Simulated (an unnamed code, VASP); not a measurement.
Zr2O in VASP and in the unnamed code

The input POSCAR:

```
Zr2O
1.0
    5.2333832088      0.0000000000      0.0000000000
    0.0000000000      5.2333832088      0.0000000000
    0.0000000000      0.0000000000      4.4580671778
Zr O
4 2
Direct
    0.2500000000      0.2500000000      0.7500000000
    0.7500000000      0.2500000000      0.2500000000
    0.2500000000      0.7500000000      0.2500000000
    0.7500000000      0.7500000000      0.7500000000
    0.0000000000      0.0000000000      0.0000000000
    0.5000000000      0.5000000000      0.5000000000
```

File INCAR.step1:

```
SYSTEM = Zr2O
PREC = Accurate
ENCUT = 520
ISMEAR = 0
SIGMA = 0.15
LREAL = .False.
LASPH = .True.
NELM = 80
NBANDS = 39
GGA = PE
ALGO = Normal
EDIFF = 1E-4
LWAVE = .True.
LCHARG = .False.
```

Contents of INCAR.step2:

```
SYSTEM = Zr2O
PREC = Accurate
ENCUT = 520
EDIFF = 1E-6
ISMEAR = 0
SIGMA = 0.15
LREAL = .False.
LASPH = .True.
NELM = 80
ALGO = Normal
ISIF = 2
LWAVE = .False.
LCHARG = .False.
METAGGA = R2SCAN
LMIXTAU = .True.
NBANDS = 39
ISTART = 1
```

Contents of KPOINTS:

```
Automatic mesh
0
Gamma
  10 10 10
  0 0 0
```

Input for the unnamed code:

```yaml
crystal:
  lattice:
    - [5.2333832088, 0.0, 0.0]
    - [0.0, 5.2333832088, 0.0]
    - [0.0, 0.0, 4.4580671778]
  atoms:
    - { symbol: Zr, position: [0.25, 0.25, 0.75] }
    - { symbol: Zr, position: [0.75, 0.25, 0.25] }
    - { symbol: Zr, position: [0.25, 0.75, 0.25] }
    - { symbol: Zr, position: [0.75, 0.75, 0.75] }
    - { symbol: O, position: [0.0, 0.0, 0.0] }
    - { symbol: O, position: [0.5, 0.5, 0.5] }
basis:
  ecutwfc: 500
kpoints:
  mp_grid: { grid: [10, 10, 10] }
hamiltonian:
  xc: r2scan
scf:
  occupations: { method: gaussian, width: 0.15 }
output:
  forces: true
  stress: true
  eigenvalues: true
```

Change from the starting cell: strain +0.080 along x and y, -0.080 along z, atoms carried along.

Alike in both runs: task single point; functional r2SCAN; k mesh 10 × 10 × 10; occupations gaussian, width 0.15 eV; no spin polarisation.

|  | VASP | unnamed code |
| --- | --- | --- |
| version | VASP 6.6.1 | unnamed code |
| potentials or method | VASP PAW PBE potentials, release 64 (Zr_sv, O) | scalar-relativistic, plane waves, PAW |
| plane-wave cutoff (eV) | 520 | 500 |
| valence electrons in the cell | 60 | 60 |

The unnamed code gave:

```
gap on the k mesh at the Fermi level (eV)                     : none
pressure (GPa)                                                : -9.4
traceless stress, the component that is largest in VASP (GPa) : 5.97
```

Q: What did VASP give for the same quantities?

A: gap on the k mesh at the Fermi level (eV): none; pressure (GPa): -9.3; traceless stress, the component that is largest in VASP (GPa): 5.94.

VASP's potentials were made for PBE, not for r2SCAN. A gap of «none» marks a metal or a gap that the smearing closes.

Run times:

- unnamed code: 18 s of wall time on 2 threads of an Intel Xeon 6975P-C (Granite Rapids), started by `dft run input.yaml --threads 2 --pin off --max-ram 5120MiB --backend cpu --events-out ev --progress --plain --runs-dir out`.

Each time is that of a single run on a shared host, so it is rough. A run may also have computed things that aren't shown. The unnamed code was a development build.
